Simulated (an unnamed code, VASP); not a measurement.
WF3 in VASP and in the unnamed code

File INCAR:

```
SYSTEM = WF3
PREC = Accurate
ENCUT = 520
EDIFF = 1E-6
ISMEAR = 0
SIGMA = 0.1
LREAL = .False.
LASPH = .True.
NELM = 150
ALGO = Normal
ISIF = 2
LWAVE = .False.
LCHARG = .False.
ISPIN = 2
MAGMOM = 2.32 0.03 0.03 0.08
LORBIT = 11
LMAXMIX = 4
GGA = PE
NBANDS = 30
```

File KPOINTS:

```
Automatic mesh
0
Gamma
  6 6 6
  0 0 0
```

POSCAR

```
WF3
1.0
   -1.7874874500      1.7874874500      3.4971557100
    1.7874874500     -1.7874874500      3.4971557100
    1.7874874500      1.7874874500     -3.4971557100
W F
1 3
Direct
    0.0000000000      0.0000000000      0.0000000000
    0.7500000000      0.2500000000      0.5000000000
    0.2500000000      0.7500000000      0.5000000000
    0.5000000000      0.5000000000      0.0000000000
```

Input for the unnamed code:

```yaml
crystal:
  lattice:
    - [-1.78748745, 1.78748745, 3.49715571]
    - [1.78748745, -1.78748745, 3.49715571]
    - [1.78748745, 1.78748745, -3.49715571]
  atoms:
    - { symbol: W, position: [0.0, 0.0, 0.0] }
    - { symbol: F, position: [0.75, 0.25, 0.5] }
    - { symbol: F, position: [0.25, 0.75, 0.5] }
    - { symbol: F, position: [0.5, 0.5, 0.0] }
basis:
  ecutwfc: 420
kpoints:
  mp_grid: { grid: [6, 6, 6] }
hamiltonian:
  xc: pbe
scf:
  occupations: { method: gaussian, width: 0.1 }
  lower_state_search: "off"
output:
  forces: true
  stress: true
  eigenvalues: true
  populations: true
magnetization:
  spin_polarized: true
```

Change from the starting cell: species swapped into the CdAu3 type (I4/mmm, No. 139).

Alike in both runs: task single point; functional PBE; k mesh 6 × 6 × 6; occupations gaussian, width 0.1 eV; collinear spin.

|  | VASP | unnamed code |
| --- | --- | --- |
| version | VASP 6.6.1 | unnamed code |
| potentials or method | VASP PAW PBE potentials, release 64 (W_sv, F) | scalar-relativistic, plane waves, PAW |
| plane-wave cutoff (eV) | 520 | 420 |
| valence electrons in the cell | 35 | 35 |

```tsv
	VASP	unnamed code	unnamed code less VASP
gap on the k mesh at the Fermi level (eV)	none	none	-
pressure (GPa)	-11.3	-11.2	+0.09
traceless stress, the component that is largest in VASP (GPa)	-4.69	-4.70	-0.008
net moment per atom (μB)	0.75	0.75	0.000
size of the moment on the site where the two differ most (μB)	2.52	2.11	-0.410
```

Site moments also hang on the region over which each program counts them. A gap of «none» marks a metal or a gap that the smearing closes. The unnamed code's warnings: no starting moments.

The k mesh is coarse, so the values compare programs but aren't converged. Spin-orbit coupling is off throughout.

Run times:

- unnamed code: 12 s of wall time on 1 thread of an Intel Xeon at 2.5 GHz (Skylake/Cascade Lake), started by `dft run input.yaml --threads 1 --pin off --max-ram 2560MiB --backend cpu --events-out ev --progress --plain --runs-dir out`.

Each run was timed once on a shared host, so it is rough. A run may also have computed things that aren't shown. The unnamed code was a development build. These times show the scale of the cost.
